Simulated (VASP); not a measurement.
# ZrTeSe in VASP: single point with PBE-based screened hybrid with 35 % exact exchange

Aim: the single point of ZrTeSe with PBE-based screened hybrid with 35 % exact exchange.

Everything below comes from runs of VASP 6.6.1. Logs are shortened: lines on timing, memory, paths and dates and some standing lists are left out, and cuts for length are marked.

## 1. The cell of the first run

The cell holds a slab with vacuum, 3 atoms: a = 3.827 Å, b = 3.827 Å, c = 31.629 Å, α = 90.00°, β = 90.00°, γ = 120.00°.

## 2. Single point, PBE-based screened hybrid with 35 % exact exchange

Contents of POSCAR:

```
ZrTeSe
1.0
    3.8274401446      0.0000000000      0.0000000000
   -1.9137200723      3.3146603967      0.0000000000
    0.0000000000      0.0000000000     31.6293141208
Zr Se Te
1 1 1
Direct
    0.3333333333      0.6666666667      0.2886783773
    0.6666666667      0.3333333333      0.3378525766
    0.6666666667      0.3333333333      0.2271075378
```

Contents of INCAR.step1:

```
SYSTEM = ZrTeSe
ALGO = Normal
DIPOL = 0.5 0.5 0.285
EDIFF = 1E-5
ENCUT = 400
GGA = PE
GGA_COMPAT = .False.
IDIPOL = 3
ISIF = 2
ISMEAR = 0
LASPH = .True.
LCHARG = .False.
LDIPOL = .True.
LREAL = .False.
LWAVE = .True.
NBANDS = 19
NELM = 120
NELMDL = -8
PREC = Accurate
SIGMA = 0.01
```

Contents of INCAR.step2:

```
SYSTEM = ZrTeSe
AEXX = 0.35
ALGO = Normal
DIPOL = 0.5 0.5 0.285
EDIFF = 1E-6
ENCUT = 400
GGA = PE
GGA_COMPAT = .False.
HFSCREEN = 0.1
IDIPOL = 3
ISIF = 2
ISMEAR = 0
ISTART = 1
LASPH = .True.
LCHARG = .False.
LDIPOL = .True.
LHFCALC = .True.
LREAL = .False.
LWAVE = .False.
NBANDS = 19
NELM = 120
PREC = Accurate
PRECFOCK = Normal
SIGMA = 0.01
```

Contents of KPOINTS:

```
k-points
0
Gamma
  6 6 1
  0 0 0
```

Potentials or basis: VASP PAW PBE potentials, release 64 (Zr_sv, Se, Te).

Command:

```bash
$ cat potpaw_PBE.64/Zr_sv/POTCAR potpaw_PBE.64/Se/POTCAR potpaw_PBE.64/Te/POTCAR > POTCAR
$ cp INCAR.step1 INCAR
$ mpirun -np 1 vasp_std > vasp.out
$ cp INCAR.step2 INCAR
$ mpirun -np 1 vasp_std > vasp.out
```

OUTCAR:

```text
SYSTEM = ZrTeSe
   AEXX = 0.35
   EDIFF = 1E-6
   ENCUT = 400
   GGA = PE
   HFSCREEN = 0.1
   ISIF = 2
   ISMEAR = 0
   ISTART = 1
   LASPH = .True.
   LHFCALC = .True.
   LREAL = .False.
   NELM = 120
   PREC = Accurate
   PRECFOCK = Normal

 ion  position               nearest neighbor table
   1  0.333  0.667  0.289-   2 2.70   2 2.70   2 2.70   3 2.95   3 2.95   3 2.95
   2  0.667  0.333  0.338-   1 2.70   1 2.70   1 2.70
   3  0.667  0.333  0.227-   1 2.95   1 2.95   1 2.95

  LATTYP: Found a hexagonal cell.
 ALAT       =     3.8274401446
 C/A-ratio  =     8.2638298512

  Lattice vectors:

 A1 = (   3.8274401446,   0.0000000000,   0.0000000000)
 A2 = (  -1.9137200723,   3.3146603967,   0.0000000000)
 A3 = (   0.0000000000,   0.0000000000,  31.6293141208)

Analysis of symmetry for initial positions (statically):
=====================================================================
 Subroutine PRICEL returns:
 Original cell was already a primitive cell.

 Routine SETGRP: Setting up the symmetry group for a
 hexagonal supercell.

 Subroutine GETGRP returns: Found  6 space group operations
 (whereof  6 operations were pure point group operations)
 out of a pool of 24 trial point group operations.

The static configuration has the point symmetry C_3v.

Analysis of symmetry for dynamics (positions and initial velocities):
=====================================================================
 Subroutine PRICEL returns:
 Original cell was already a primitive cell.

 Routine SETGRP: Setting up the symmetry group for a
 hexagonal supercell.

 Subroutine GETGRP returns: Found  6 space group operations
 (whereof  6 operations were pure point group operations)
 out of a pool of 24 trial point group operations.

The dynamic configuration has the point symmetry C_3v.

 Subroutine INISYM returns: Found  6 space group operations
 (whereof  6 operations are pure point group operations),
 and found     1 'primitive' translations

----------------------------------------------------------------------------------------

                                     Primitive cell

  volume of cell :     401.2705

  direct lattice vectors                    reciprocal lattice vectors
     3.827440145  0.000000000  0.000000000     0.261271231  0.150845016  0.000000000
    -1.913720072  3.314660397  0.000000000     0.000000000  0.301690032  0.000000000
     0.000000000  0.000000000 31.629314121     0.000000000  0.000000000  0.031616240

  length of vectors
     3.827440145  3.827440145 31.629314121     0.301690032  0.301690032  0.031616240

  position of ions in fractional coordinates (direct lattice)
     0.333333333  0.666666667  0.288678377
     0.666666667  0.333333333  0.337852577
     0.666666667  0.333333333  0.227107538

  ion indices of the primitive-cell ions
   primitive index   ion index
                 1           1
                 2           2
                 3           3

----------------------------------------------------------------------------------------

 KPOINTS: k-points

Automatic generation of k-mesh.
 Grid dimensions read from file:
 generate k-points for:    6    6    1

 Generating k-lattice:

  Cartesian coordinates                     Fractional coordinates (reciprocal lattice)
     0.043545205  0.025140836  0.000000000     0.166666667 -0.000000000  0.000000000
     0.000000000  0.050281672  0.000000000     0.000000000  0.166666667  0.000000000
     0.000000000  0.000000000  0.031616240     0.000000000  0.000000000  1.000000000

  Length of vectors
     0.050281672  0.050281672  0.031616240

  Shift w.r.t. Gamma in fractional coordinates (k-lattice)
     0.000000000  0.000000000  0.000000000

 Subroutine IBZKPT returns following result:
 ===========================================

 Found      7 irreducible k-points:

 Following reciprocal coordinates:
            Coordinates               Weight
  0.000000  0.000000  0.000000      1.000000
  0.166667  0.000000  0.000000      6.000000
  0.333333 -0.000000  0.000000      6.000000
  0.500000  0.000000  0.000000      3.000000
  0.166667  0.166667  0.000000      6.000000
  0.333333  0.166667  0.000000     12.000000
  0.333333  0.333333  0.000000      2.000000
   k-points           NKPTS =      7   k-points in BZ     NKDIM =     36   number of bands    NBANDS=     19
   number of dos      NEDOS =    301   number of ions     NIONS =      3
   total plane-waves  NPLWV = 164640
   dimension x,y,z NGX =    28 NGY =   28 NGZ =  210
   dimension x,y,z NGXF=    56 NGYF=   56 NGZF=  420
   ions per type =               1   1   1
   NGX,Y,Z   is equivalent  to a cutoff of  12.16, 12.16, 11.04 a.u.
   NGXF,Y,Z  is equivalent  to a cutoff of  24.32, 24.32, 22.08 a.u.
 SYSTEM =  ZrTeSe
   PREC   = accura    normal or accurate (medium, high low for compatibility)
   ISTART =      1    job   : 0-new  1-cont  2-samecut
   ICHARG =      0    charge: 1-file 2-atom 10-const
   ISPIN  =      1    spin polarized calculation?
   LNONCOLLINEAR =      F non collinear calculations
   LSORBIT =      F    spin-orbit coupling
   LASPH  =      T    aspherical Exc in radial PAW
   ENCUT  =  400.0 eV  29.40 Ry    5.42 a.u.   6.24  6.24 51.58*2*pi/ulx,y,z
   NELM   =    120;   NELMIN=  2; NELMDL=  0     # of ELM steps
   EDIFF  = 0.1E-05   stopping-criterion for ELM
   LREAL  =      F    real-space projection
   EDIFFG = 0.1E-04   stopping-criterion for IOM
   NSW    =      0    number of steps for IOM
   IBRION =     -1    ionic relax: 0-MD 1-quasi-New 2-CG
   NFREE  =      0    steps in history (QN), initial steepest desc. (CG)
   ISIF   =      2    stress and relaxation
   ISYM   =      3    0-nonsym 1-usesym 2-fastsym
   POTIM  = 0.5000    time-step for ionic-motion
   TEBEG  =    0.0;   TEEND  =   0.0 temperature during run
   PSTRESS=    0.0 pullay stress
   NELECT =      24.0000    total number of electrons
   NUPDOWN=      -1.0000    fix difference up-down
   EMIN   =  10.00;   EMAX   =-10.00  energy-range for DOS
   EFERMI =   0.00;   METHOD = LEGACY
   ISMEAR =     0;   SIGMA  =   0.01  broadening in eV -4-tet -1-fermi 0-gaus
   EFERMI_NEDOS =   21; number of points for ismear=-14 and -15
   IALGO  =     38    algorithm
   IMIX   =      1    mixing-type and parameters
     AMIX     =   0.40;   BMIX     =  1.00
     AMIX_MAG =   1.60;   BMIX_MAG =  1.00
  volume/ion in A,a.u.               =     133.76       902.64
  Fermi-wavevector in a.u.,A,eV,Ry     =   0.640225  1.209850  5.576871  0.409888
  Thomas-Fermi vector in A             =   1.706162
   LORBIT       =      0    0 simple, 1 ext, 2 COOP (PROOUT), +10 PAW based schemes
   GGA     = PE    functional components
   LHFCALC =     T    Hartree Fock is set to
   PRECFOCK=normal    Normal, Fast or Accurate (Low or Medium for compatibility)
   ENCUT4O =  -1.0   cutoff for four orbital integrals eV
   NKREDX  =     1    reduce k-point grid by
   NKREDY  =     1    reduce k-point grid by
   NKREDZ  =     1    reduce k-point grid by
   AEXX    =    0.3500 exact exchange contribution
   HFSCREEN=    0.1000 screening length (either q_TF or 0.3 A-1)
   HFSCREENC=   0.1000 screening length for correlation (either q_TF or 0.3 A-1)
   ENCUTFOCK=  -1.0 apply spherical cutoff to Coloumb kernel
   IVDW    =     0    specifies the selected vdW correction
   LEPSILON=     F    determine dielectric tensor
   LRPA    =     F    only Hartree local field effects (RPA)
 non-spin polarized calculation
 Gauss-broadening in eV      SIGMA  =   0.01
  energy-cutoff  :      400.00
  volume of cell :      401.27
 maximum number of plane-waves:      7303
 NGX is ok and might be reduce to    28
  NGX = 20; NGY = 20; NGZ =160

 number of electron      24.0000000 magnetization

 dipolmoment           0.000000      0.000000     -0.009887 electrons x Angstroem

 Free energy of the ion-electron system (eV)
  ---------------------------------------------------
  ext. energy  EPLUGINS =         0.00000000
  ---------------------------------------------------
  free energy    TOTEN  =       -24.74269949 eV

  energy without entropy =      -24.74269949  energy(sigma->0) =      -24.74269949

 E-fermi :  -4.1725     XC(G=0):  -1.6978

 val. band max:       -4.2834416994   @ k =   0.0000   0.0000   0.0000
 cond. band min:      -2.5675687673   @ k =   0.5000   0.0000   0.0000
 fundamental gap:      1.7158729321
 Fermi energy:        -4.1724840151

 k-point     1 :       0.0000    0.0000    0.0000
  band No.  band energies     occupation
      1     -58.4296      2.00000
      2     -34.4579      2.00000
      3     -34.4381      2.00000
      4     -34.4381      2.00000
      5     -18.8066      2.00000
      6     -16.3330      2.00000
      7      -8.8892      2.00000
      8      -6.4629      2.00000
      9      -6.4629      2.00000
     10      -5.2727      2.00000
     11      -4.2834      2.00000
     12      -4.2834      2.00000
     13      -0.9828      0.00000
     14       0.2464      0.00000
     15       0.2464      0.00000
     16       0.7381      0.00000
     17       0.7381      0.00000
     18       1.1285      0.00000
     19       2.2030      0.00000

 k-point     2 :       0.1667    0.0000    0.0000
  band No.  band energies     occupation
      1     -58.4265      2.00000
      2     -34.4891      2.00000
      3     -34.4496      2.00000
      4     -34.4459      2.00000
      5     -18.6277      2.00000
      6     -16.1204      2.00000
      7      -8.5584      2.00000
      8      -7.2715      2.00000
      9      -6.4480      2.00000
     10      -5.6617      2.00000
     11      -4.8237      2.00000
     12      -4.5841      2.00000
     13      -1.5433      0.00000
     14      -0.1017      0.00000
     15       0.4044      0.00000
     16       0.5348      0.00000
     17       0.8782      0.00000
     18       2.2742      0.00000
     19       2.6114      0.00000

 k-point     3 :       0.3333   -0.0000    0.0000
  band No.  band energies     occupation
      1     -58.4201      2.00000
      2     -34.5886      2.00000
      3     -34.4722      2.00000
      4     -34.4224      2.00000
      5     -18.2680      2.00000
      6     -15.5843      2.00000
      7      -8.5866      2.00000
      8      -7.7872      2.00000
      9      -7.2481      2.00000
     10      -6.6341      2.00000
     11      -5.0863      2.00000
     12      -4.7570      2.00000
     13      -2.4467      0.00000
     14       0.2246      0.00000
     15       0.2543      0.00000
     16       1.0307      0.00000
     17       1.6747      0.00000
     18       3.1129      0.00000
     19       3.6775      0.00000

 k-point     4 :       0.5000    0.0000    0.0000
  band No.  band energies     occupation
      1     -58.4169      2.00000
      2     -34.6376      2.00000
      3     -34.4833      2.00000
      4     -34.4105      2.00000
      5     -18.0870      2.00000
      6     -15.2300      2.00000
      7      -9.1688      2.00000
      8      -8.0193      2.00000
      9      -7.4885      2.00000
     10      -6.7977      2.00000
     11      -5.1330      2.00000
     12      -4.7336      2.00000
     13      -2.5676      0.00000
     14       0.3527      0.00000
     15       0.7336      0.00000
     16       1.0524      0.00000
     17       1.9115      0.00000
     18       2.3867      0.00000
     19       4.1094      0.00000

 k-point     5 :       0.1667    0.1667    0.0000
  band No.  band energies     occupation
      1     -58.4217      2.00000
      2     -34.5553      2.00000
      3     -34.4754      2.00000
      4     -34.4285      2.00000
      5     -18.3586      2.00000
      6     -15.7375      2.00000
      7      -8.1723      2.00000
      8      -7.9453      2.00000
      9      -6.9142      2.00000
     10      -6.4859      2.00000
     11      -5.4012      2.00000
     12      -4.7166      2.00000
     13      -2.1507      0.00000
     14      -0.1693      0.00000
     15       0.3225      0.00000
     16       0.7090      0.00000
     17       1.6904      0.00000
     18       3.1133      0.00000
     19       3.3444      0.00000

 k-point     6 :       0.3333    0.1667    0.0000
  band No.  band energies     occupation
      1     -58.4169      2.00000
      2     -34.6145      2.00000
      3     -34.5069      2.00000
      4     -34.4110      2.00000
      5     -18.0889      2.00000
      6     -15.2409      2.00000
      7      -8.7548      2.00000
      8      -7.9726      2.00000
      9      -7.5063      2.00000
     10      -6.8498      2.00000
     11      -5.8376      2.00000
     12      -5.1071      2.00000
     13      -2.2037      0.00000
     14       0.2433      0.00000
     15       0.5810      0.00000
     16       1.1415      0.00000
     17       1.7029      0.00000
     18       3.2703      0.00000
     19       4.3740      0.00000

 k-point     7 :       0.3333    0.3333    0.0000
  band No.  band energies     occupation
      1     -58.4153      2.00000
      2     -34.6010      2.00000
      3     -34.5510      2.00000
      4     -34.4054      2.00000
      5     -18.0003      2.00000
      6     -15.0489      2.00000
      7      -8.4804      2.00000
      8      -8.0975      2.00000
      9      -7.4681      2.00000
     10      -7.3459      2.00000
     11      -6.5786      2.00000
     12      -5.2861      2.00000
     13      -1.7505      0.00000
     14      -0.3021      0.00000
     15       0.9636      0.00000
     16       1.3582      0.00000
     17       1.9943      0.00000
     18       3.4208      0.00000
     19       3.6214      0.00000

------------------------ aborting loop because EDIFF is reached ----------------------------------------

 vacuum level on the upper side and lower side of the slab       (xc-potential included)        -0.067         0.071

  FORCE on cell =-STRESS in cart. coord.  units (eV):
  Direction    XX          YY          ZZ          XY          YZ          ZX
  --------------------------------------------------------------------------------------
  -------------------------------------------------------------------------------------
  Total       -0.7894621     -0.7894621     -1.1570474      0.0000000      0.0000000      0.0000000
  in kB       -3.1521340     -3.1521340     -4.6198142      0.0000000      0.0000000      0.0000000
  external PRESSURE =      -3.6413607 kB  Pullay stress =       0.0000000 kB

 VOLUME and BASIS-vectors are now :
 -----------------------------------------------------------------------------
  energy-cutoff  :      400.00
  volume of cell :      401.27
      direct lattice vectors                 reciprocal lattice vectors
     3.827440145  0.000000000  0.000000000     0.261271231  0.150845016  0.000000000
    -1.913720072  3.314660397  0.000000000     0.000000000  0.301690032  0.000000000
     0.000000000  0.000000000 31.629314121     0.000000000  0.000000000  0.031616240

 POSITION                                       TOTAL-FORCE (eV/Angst)
 -----------------------------------------------------------------------------------
     -0.00000      2.20977      9.13070         0.000000     -0.000000     -0.245474
      1.91372      1.10489     10.68605        -0.000000      0.000000     -0.175684
      1.91372      1.10489      7.18326        -0.000000     -0.000000      0.421157
 -----------------------------------------------------------------------------------
    total drift:                                0.000000     -0.000000      0.000115

  FREE ENERGIE OF THE ION-ELECTRON SYSTEM (eV)
  ---------------------------------------------------
  free  energy   TOTEN  =       -24.7426994853 eV

  energy  without entropy=      -24.7426994853  energy(sigma->0) =      -24.74269949

 vacuum level on the upper side and lower side of the slab         2.191         2.332
```

Run time: 76 min. Hardware: 1 thread of AMD EPYC 7R13, shared host; peak memory 0.6 GiB.

Results:

| Item | Value |
| --- | --- |
| Free energy | -24.7427 eV |
| Largest force | 0.421 eV/Å |
| Band gap on the k mesh | 1.72 eV (least direct gap 2.17 eV) |

Forces in eV/Å, atoms in the order of the input:
```
Zr   0.000  0.000 -0.245
Se   0.000  0.000 -0.176
Te   0.000  0.000  0.421
```

Caveat: the PAW data sets were made with another functional, which shifts forces and pressure a little; spin-orbit coupling is left out, which moves the levels of the heavy elements.
